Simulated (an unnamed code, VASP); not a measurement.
**Zr in VASP and in the unnamed code**

```xyz
2
Lattice="3.1539 0.0000 0.0000 -1.5770 2.7314 0.0000 0.0000 0.0000 5.0621" Properties=species:S:1:pos:R:3 pbc="T T T"
Zr    0.0000    1.8209    1.2655
Zr    1.5770    0.9105    3.7966
```

Alike in both runs: functional LDA; k mesh 12 × 12 × 8; occupations gaussian, width 0.1 eV; no spin polarisation.

The unnamed code relaxed the structure, and its values are those at the end. VASP's run is a single point on that final structure, the one shown.

|  | VASP | unnamed code |
| --- | --- | --- |
| version | VASP 6.6.1 | unnamed code |
| potentials or method | VASP PAW LDA potentials, release 64 (Zr_sv) | scalar-relativistic, plane waves, PAW |
| plane-wave cutoff (eV) | 520 | 420 |
| valence electrons in the cell | 24 | 24 |

|  | VASP | unnamed code | unnamed code less VASP |
| --- | --- | --- | --- |
| gap on the k mesh at the Fermi level (eV) | none | none | - |
| pressure (GPa) | 0.0 | 0.0 | -0.04 |

The unnamed code warns that its potentials were made for another functional, while VASP's fit it. LDA's correlation is that of Perdew and Zunger in VASP and of Perdew and Wang (1992) in the unnamed code. A gap of «none» marks a metal or a gap that the smearing closes.

Run times:

- unnamed code: 6.4 s of wall time on 4 threads of an Intel Xeon Platinum 8488C (Sapphire Rapids), started by `dft run input.yaml --threads 4 --pin off --max-ram 10240MiB --backend cpu --events-out ev --progress --plain --runs-dir out`.

Each time is that of a single run on a shared host, so it is rough. The unnamed code's time covers its whole relaxation, of 6 steps. The unnamed code was a development build.
